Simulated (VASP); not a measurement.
# TiB (Pnma) in VASP: further runs

TiB is run at these levels: r2SCAN; tasks: single point.

Program: VASP 6.6.1. These are calculated values, not measurements. Logs are shortened: lines on timing, memory, paths and dates and some standing lists are left out, and cuts for length are marked.

## 1. The cell of the first run

The structure is orthorhombic, space group Pnma (No. 62). Conventional cell: a = 5.845 Å, b = 2.929 Å, c = 4.357 Å, α = 90.00°, β = 90.00°, γ = 90.00°. Ti (site symmetry m) has 7 B at 2.25 to 2.41 Å and 8 Ti at 2.74 to 2.93 Å within 3.0 Å. B (site symmetry m) has 2 B at 1.76 Å and 6 Ti at 2.25 to 2.29 Å within 2.3 Å.

## 2. Single point, r2SCAN (9.32 Å³/atom)

POSCAR

```
TiB
1.0
    5.8446322009      0.0000000000      0.0000000000
    0.0000000000      2.9285665944      0.0000000000
    0.0000000000      0.0000000000      4.3570485921
Ti B
4 4
Direct
    0.1764023988      0.2500000000      0.1196281643
    0.8235976012      0.7500000000      0.8803718357
    0.3235976012      0.7500000000      0.6196281643
    0.6764023988      0.2500000000      0.3803718357
    0.0312721430      0.2500000000      0.6028867244
    0.9687278570      0.7500000000      0.3971132756
    0.4687278570      0.7500000000      0.1028867244
    0.5312721430      0.2500000000      0.8971132756
```

INCAR.step1

```
PREC = Accurate ; ENCUT = 520
ISMEAR = 0 ; SIGMA = 0.1
LREAL = False ; LASPH = True
NELM = 60 ; NBANDS = 40
GGA = PE ; ALGO = Normal
EDIFF = 1E-4 ; LWAVE = True
LCHARG = False
```

INCAR.step2

```
PREC = Accurate ; ENCUT = 520
EDIFF = 1E-6 ; ISMEAR = 0
SIGMA = 0.1 ; LREAL = False
LASPH = True ; NELM = 60
ALGO = Normal ; ISIF = 2
LWAVE = False ; LCHARG = False
METAGGA = R2SCAN ; LMIXTAU = True
NBANDS = 40 ; ISTART = 1
```

KPOINTS

```
Automatic mesh
0
Gamma
  6 12 8
```

Potentials or basis: VASP PAW PBE potentials, release 64 (Ti_sv, B).

On the command line:

```
$ cat potpaw_PBE.64/Ti_sv/POTCAR potpaw_PBE.64/B/POTCAR > POTCAR
$ cp INCAR.step1 INCAR
$ mpirun -np 1 vasp_std > vasp.out
$ cp INCAR.step2 INCAR
$ mpirun -np 1 vasp_std > vasp.out
```

OUTCAR:

```text
PREC = Accurate
   ENCUT = 520
   EDIFF = 1E-6
   ISMEAR = 0
   LREAL = False
   LASPH = True
   NELM = 60
   ISIF = 2
   METAGGA = R2SCAN
   ISTART = 1

 ion  position               nearest neighbor table
   1  0.176  0.250  0.120-   7 2.25   7 2.25   6 2.25   6 2.25   5 2.27   8 2.29   5 2.41   2 2.74
                             2 2.74   3 2.76   3 2.76   3 2.76   3 2.76
   2  0.824  0.750  0.880-   8 2.25   8 2.25   5 2.25   5 2.25   6 2.27   7 2.29   6 2.41   1 2.74
                             1 2.74   4 2.76   4 2.76   4 2.76   4 2.76
   3  0.324  0.750  0.620-   5 2.25   5 2.25   8 2.25   8 2.25   7 2.27   6 2.29   7 2.41   4 2.74
                             4 2.74   1 2.76   1 2.76   1 2.76   1 2.76
   4  0.676  0.250  0.380-   6 2.25   6 2.25   7 2.25   7 2.25   8 2.27   5 2.29   8 2.41   3 2.74
                             3 2.74   2 2.76   2 2.76   2 2.76   2 2.76
   5  0.031  0.250  0.603-   6 1.76   6 1.76   3 2.25   3 2.25   2 2.25   2 2.25   1 2.27   4 2.29
                             1 2.41
   6  0.969  0.750  0.397-   5 1.76   5 1.76   4 2.25   4 2.25   1 2.25   1 2.25   2 2.27   3 2.29
                             2 2.41
   7  0.469  0.750  0.103-   8 1.76   8 1.76   1 2.25   1 2.25   4 2.25   4 2.25   3 2.27   2 2.29
                             3 2.41
   8  0.531  0.250  0.897-   7 1.76   7 1.76   2 2.25   2 2.25   3 2.25   3 2.25   4 2.27   1 2.29
                             4 2.41

  LATTYP: Found a simple orthorhombic cell.
 ALAT       =     2.9285665944
 B/A-ratio  =     1.4877751458
 C/A-ratio  =     1.9957313629

  Lattice vectors:

 A1 = (   0.0000000000,   2.9285665944,   0.0000000000)
 A2 = (   0.0000000000,   0.0000000000,   4.3570485921)
 A3 = (   5.8446322009,   0.0000000000,   0.0000000000)

Analysis of symmetry for initial positions (statically):
=====================================================================
 Subroutine PRICEL returns:
 Original cell was already a primitive cell.

 Routine SETGRP: Setting up the symmetry group for a
 simple orthorhombic supercell.

 Subroutine GETGRP returns: Found  8 space group operations
 (whereof  2 operations were pure point group operations)
 out of a pool of  8 trial point group operations.

The static configuration has the point symmetry S_2 .
 The point group associated with its full space group is D_2h.

Analysis of symmetry for dynamics (positions and initial velocities):
=====================================================================
 Subroutine PRICEL returns:
 Original cell was already a primitive cell.

 Routine SETGRP: Setting up the symmetry group for a
 simple orthorhombic supercell.

 Subroutine GETGRP returns: Found  8 space group operations
 (whereof  2 operations were pure point group operations)
 out of a pool of  8 trial point group operations.

The dynamic configuration has the point symmetry S_2 .
 The point group associated with its full space group is D_2h.

 Subroutine INISYM returns: Found  8 space group operations
 (whereof  2 operations are pure point group operations),
 and found     1 'primitive' translations

----------------------------------------------------------------------------------------

                                     Primitive cell

  volume of cell :      74.5770

  direct lattice vectors                    reciprocal lattice vectors
     5.844632201  0.000000000  0.000000000     0.171097165  0.000000000  0.000000000
     0.000000000  2.928566594  0.000000000     0.000000000  0.341463978  0.000000000
     0.000000000  0.000000000  4.357048592     0.000000000  0.000000000  0.229513162

  length of vectors
     5.844632201  2.928566594  4.357048592     0.171097165  0.341463978  0.229513162

  position of ions in fractional coordinates (direct lattice)
     0.176402399  0.250000000  0.119628164
     0.823597601  0.750000000  0.880371836
     0.323597601  0.750000000  0.619628164
     0.676402399  0.250000000  0.380371836
     0.031272143  0.250000000  0.602886724
     0.968727857  0.750000000  0.397113276
     0.468727857  0.750000000  0.102886724
     0.531272143  0.250000000  0.897113276

  ion indices of the primitive-cell ions
   primitive index   ion index
                 1           1
                 2           2
                 3           3
                 4           4
                 5           5
                 6           6
                 7           7
                 8           8

----------------------------------------------------------------------------------------

 KPOINTS: Automatic mesh

Automatic generation of k-mesh.
 Grid dimensions read from file:
 generate k-points for:    6   12    8

 Generating k-lattice:

  Cartesian coordinates                     Fractional coordinates (reciprocal lattice)
     0.028516194  0.000000000  0.000000000     0.166666667  0.000000000  0.000000000
     0.000000000  0.028455332  0.000000000     0.000000000  0.083333333  0.000000000
     0.000000000  0.000000000  0.028689145     0.000000000  0.000000000  0.125000000

  Length of vectors
     0.028516194  0.028455332  0.028689145

  Shift w.r.t. Gamma in fractional coordinates (k-lattice)
     0.000000000  0.000000000  0.000000000

 Subroutine IBZKPT returns following result:
 ===========================================

 Found    140 irreducible k-points:

 Following reciprocal coordinates:
            Coordinates               Weight
  0.000000  0.000000  0.000000      1.000000
  0.166667  0.000000  0.000000      2.000000
  0.333333  0.000000  0.000000      2.000000
  0.500000  0.000000  0.000000      1.000000
  0.000000  0.083333  0.000000      2.000000
  0.166667  0.083333  0.000000      4.000000
[... 16 lines left out ...]
  0.333333  0.416667  0.000000      4.000000
  0.500000  0.416667  0.000000      2.000000
 [... further k-points ...]
   k-points           NKPTS =    140   k-points in BZ     NKDIM =    140   number of bands    NBANDS=     40
   number of dos      NEDOS =    301   number of ions     NIONS =      8
   total plane-waves  NPLWV =  36864
   dimension x,y,z NGX =    48 NGY =   24 NGZ =   32
   dimension x,y,z NGXF=    96 NGYF=   48 NGZF=   64
   ions per type =               4   4
   NGX,Y,Z   is equivalent  to a cutoff of  13.65, 13.62, 12.21 a.u.
   NGXF,Y,Z  is equivalent  to a cutoff of  27.31, 27.25, 24.42 a.u.
 SYSTEM =  unknown system
   PREC   = accura    normal or accurate (medium, high low for compatibility)
   ISTART =      1    job   : 0-new  1-cont  2-samecut
   ICHARG =      0    charge: 1-file 2-atom 10-const
   ISPIN  =      1    spin polarized calculation?
   LNONCOLLINEAR =      F non collinear calculations
   LSORBIT =      F    spin-orbit coupling
   LASPH  =      T    aspherical Exc in radial PAW
   ENCUT  =  520.0 eV  38.22 Ry    6.18 a.u.  10.87  5.45  8.10*2*pi/ulx,y,z
   NELM   =     60;   NELMIN=  2; NELMDL=  0     # of ELM steps
   EDIFF  = 0.1E-05   stopping-criterion for ELM
   LREAL  =      F    real-space projection
   EDIFFG = 0.1E-04   stopping-criterion for IOM
   NSW    =      0    number of steps for IOM
   IBRION =     -1    ionic relax: 0-MD 1-quasi-New 2-CG
   NFREE  =      0    steps in history (QN), initial steepest desc. (CG)
   ISIF   =      2    stress and relaxation
   ISYM   =      2    0-nonsym 1-usesym 2-fastsym
   POTIM  = 0.5000    time-step for ionic-motion
   TEBEG  =    0.0;   TEEND  =   0.0 temperature during run
   PSTRESS=    0.0 pullay stress
   NELECT =      60.0000    total number of electrons
   NUPDOWN=      -1.0000    fix difference up-down
   EMIN   =  10.00;   EMAX   =-10.00  energy-range for DOS
   EFERMI =   0.00;   METHOD = LEGACY
   ISMEAR =     0;   SIGMA  =   0.10  broadening in eV -4-tet -1-fermi 0-gaus
   EFERMI_NEDOS =   21; number of points for ismear=-14 and -15
   IALGO  =     38    algorithm
   IMIX   =      4    mixing-type and parameters
     AMIX     =   0.40;   BMIX     =  1.00
     AMIX_MAG =   1.60;   BMIX_MAG =  1.00
  volume/ion in A,a.u.               =       9.32        62.91
  Fermi-wavevector in a.u.,A,eV,Ry     =   1.522616  2.877327 31.543190  2.318359
  Thomas-Fermi vector in A             =   2.631171
   LORBIT       =      0    0 simple, 1 ext, 2 COOP (PROOUT), +10 PAW based schemes
   METAGGA = R2SCAN    functional components
   LHFCALC =     F    Hartree Fock is set to
   AEXX    =    0.0000 exact exchange contribution
   IVDW    =     0    specifies the selected vdW correction
   LEPSILON=     F    determine dielectric tensor
   LRPA    =     F    only Hartree local field effects (RPA)
 non-spin polarized calculation
 Gauss-broadening in eV      SIGMA  =   0.10
  energy-cutoff  :      520.00
  volume of cell :       74.58
 maximum number of plane-waves:      2047
 NGX is ok and might be reduce to    48

 number of electron      60.0000004 magnetization

 Free energy of the ion-electron system (eV)
  ---------------------------------------------------
  ext. energy  EPLUGINS =         0.00000000
  ---------------------------------------------------
  free energy    TOTEN  =       -87.25823253 eV

  energy without entropy =      -87.24149978  energy(sigma->0) =      -87.24986615

 E-fermi :  10.1811     XC(G=0): -14.0693

 val. band max:       10.1810875728   @ k =   0.1667   0.1667   0.0000
 cond. band min:      10.1831582306   @ k =   0.0000   0.4167   0.3750
 fundamental gap:      0.0020706579
 Fermi energy:        10.1811033647

 k-point     1 :       0.0000    0.0000    0.0000
  band No.  band energies     occupation
      1     -48.0831      2.00000
      2     -47.9748      2.00000
      3     -47.9004      2.00000
      4     -47.8329      2.00000
      5     -23.6546      2.00000
      6     -23.6477      2.00000
[... 32 lines left out ...]
     39      13.9031      0.00000
     40      14.6650      0.00000

 k-point     2 :       0.1667    0.0000    0.0000
  band No.  band energies     occupation
      1     -48.0778      2.00000
      2     -47.9872      2.00000
      3     -47.8906      2.00000
      4     -47.8354      2.00000
      5     -23.6580      2.00000
      6     -23.6545      2.00000
[... 939 lines left out ...]
  band No.  band energies     occupation
      1     -47.9316      2.00000
      2     -47.9316      2.00000
      3     -47.8835      2.00000
      4     -47.8835      2.00000
      5     -23.5378      2.00000
      6     -23.5378      2.00000
[... 32 lines left out ...]
     39      14.6467      0.00000
     40      14.6467      0.00000

 [... further k-points ...]

------------------------ aborting loop because EDIFF is reached ----------------------------------------

  FORCE on cell =-STRESS in cart. coord.  units (eV):
  Direction    XX          YY          ZZ          XY          YZ          ZX
  --------------------------------------------------------------------------------------
  -------------------------------------------------------------------------------------
  Total       16.9333223     16.8627659     16.8855756      0.0000000      0.0000000      0.0000000
  in kB      363.7877424    362.2719425    362.7619749      0.0000000      0.0000000      0.0000000
  external PRESSURE =     362.9405533 kB  Pullay stress =       0.0000000 kB

 VOLUME and BASIS-vectors are now :
 -----------------------------------------------------------------------------
  energy-cutoff  :      520.00
  volume of cell :       74.58
      direct lattice vectors                 reciprocal lattice vectors
     5.844632201  0.000000000  0.000000000     0.171097165  0.000000000  0.000000000
     0.000000000  2.928566594  0.000000000     0.000000000  0.341463978  0.000000000
     0.000000000  0.000000000  4.357048592     0.000000000  0.000000000  0.229513162

 POSITION                                       TOTAL-FORCE (eV/Angst)
 -----------------------------------------------------------------------------------
      1.03101      0.73214      0.52123        -0.006601     -0.000000     -0.008671
      4.81363      2.19642      3.83582         0.006601      0.000000      0.008671
      1.89131      2.19642      2.69975         0.006601      0.000000     -0.008671
      3.95332      0.73214      1.65730        -0.006601      0.000000      0.008671
      0.18277      0.73214      2.62681         0.004440     -0.000000      0.006209
      5.66186      2.19642      1.73024        -0.004440      0.000000     -0.006209
      2.73954      2.19642      0.44828        -0.004440     -0.000000      0.006209
      3.10509      0.73214      3.90877         0.004440      0.000000     -0.006209
 -----------------------------------------------------------------------------------
    total drift:                               -0.000000     -0.000000      0.000000

  FREE ENERGIE OF THE ION-ELECTRON SYSTEM (eV)
  ---------------------------------------------------
  free  energy   TOTEN  =       -87.2582325262 eV

  energy  without entropy=      -87.2414997818  energy(sigma->0) =      -87.24986615
```

Run time: 19 min. Hardware: 1 thread of Intel Xeon 8259CL, shared host; peak memory 0.42 GiB.

What came out:

| Property | Result |
| --- | --- |
| Free energy | -87.2582 eV |
| Pressure | 36.3 GPa |
| Largest force | 0.011 eV/Å |
| Band gap on the k mesh | zero (bands 30 and 31 overlap by 2.06 eV) |

Forces in eV/Å, atoms in the order of the input:
```
Ti  -0.007  0.000 -0.009
Ti   0.007  0.000  0.009
Ti   0.007  0.000 -0.009
Ti  -0.007  0.000  0.009
B    0.004  0.000  0.006
B   -0.004  0.000 -0.006
B   -0.004  0.000  0.006
B    0.004  0.000 -0.006
```

Stress tensor (GPa, compression positive):
```
36.38  0.00  0.00
 0.00 36.23  0.00
 0.00  0.00 36.28
```

Caveat: the cell stands under pressure; the PAW data sets were made with another functional, which shifts forces and pressure a little.

## 3. Single point, r2SCAN (9.96 Å³/atom)

This run uses another cell than the first one, of 9.96 Å³/atom.

POSCAR

```
TiB
1.0
    5.9773131613      0.0000000000      0.0000000000
    0.0000000000      2.9897176006      0.0000000000
    0.0000000000      0.0000000000      4.4577293568
Ti B
4 4
Direct
    0.1770267648      0.2500000000      0.1209838069
    0.8229732352      0.7500000000      0.8790161931
    0.3229732352      0.7500000000      0.6209838069
    0.6770267648      0.2500000000      0.3790161931
    0.0306998600      0.2500000000      0.6013899246
    0.9693001400      0.7500000000      0.3986100754
    0.4693001400      0.7500000000      0.1013899246
    0.5306998600      0.2500000000      0.8986100754
```

INCAR.step1

```
SYSTEM = TiB
  PREC = Accurate
  ENCUT = 520
  ISMEAR = 0
  SIGMA = 0.1
  LREAL = .False.
  LASPH = .True.
  NELM = 60
  NBANDS = 40
  GGA = PE
  ALGO = Normal
  EDIFF = 1E-4
  LWAVE = .True.
  LCHARG = .False.
```

INCAR.step2

```
SYSTEM = TiB
  PREC = Accurate
  ENCUT = 520
  EDIFF = 1E-7
  ISMEAR = 0
  SIGMA = 0.1
  LREAL = .False.
  LASPH = .True.
  NELM = 60
  ALGO = Normal
  ISIF = 2
  LWAVE = .False.
  LCHARG = .False.
  METAGGA = R2SCAN
  LMIXTAU = .True.
  NBANDS = 40
  ISTART = 1
```

KPOINTS

```
Automatic mesh
0
Gamma
  6 12 8
  0 0 0
```

Potentials or basis: VASP PAW PBE potentials, release 64 (Ti_sv, B).

On the command line:

```
$ cat potpaw_PBE.64/Ti_sv/POTCAR potpaw_PBE.64/B/POTCAR > POTCAR
$ cp INCAR.step1 INCAR
$ mpirun -np 1 vasp_std > vasp.out
$ cp INCAR.step2 INCAR
$ mpirun -np 1 vasp_std > vasp.out
```

It took 19 min on 1 thread of Intel Xeon 6975P-C (Granite Rapids), shared host; peak memory 0.44 GiB.

Results (log left out):

```
Free energy            : -88.0741 eV
Pressure               : 15.8 GPa
Largest force          : 0.012 eV/Å
Band gap on the k mesh : zero (bands 30 and 31 overlap by 1.95 eV)
```

Forces in eV/Å, atoms in the order of the input:
```
Ti  -0.007  0.000 -0.009
Ti   0.007  0.000  0.009
Ti   0.007  0.000 -0.009
Ti  -0.007  0.000  0.009
B    0.003  0.000  0.004
B   -0.003  0.000 -0.004
B   -0.003  0.000  0.004
B    0.003  0.000 -0.004
```

Stress tensor (GPa, compression positive):
```
15.91  0.00  0.00
 0.00 15.78  0.00
 0.00  0.00 15.82
```

Levels at points of the mesh, in eV from the Fermi level:
```tsv
k point	band 28	band 29	band 30	band 31	band 32	band 33
(0.00, 0.00, 0.00)	-0.77	0.75	0.93	1.11	1.41	1.72
(0.50, 0.00, 0.00)	-1.30	0.57	0.57	0.95	0.95	1.99
(0.00, 0.50, 0.00)	-2.16	-0.95	-0.95	-0.42	-0.42	3.43
(0.50, 0.50, 0.00)	-2.18	-0.81	-0.81	-0.81	-0.81	3.73
(0.00, 0.00, 0.50)	-1.02	-0.10	-0.10	1.85	1.85	2.38
(0.50, 0.00, 0.50)	-1.39	0.33	0.33	1.22	1.22	2.25
(0.00, 0.50, 0.50)	-1.54	0.05	0.05	0.72	0.72	1.18
(0.50, 0.50, 0.50)	-1.89	-0.51	-0.51	-0.51	-0.51	2.85
```

Caveat: the cell stands under pressure; the PAW data sets were made with another functional, which shifts forces and pressure a little.
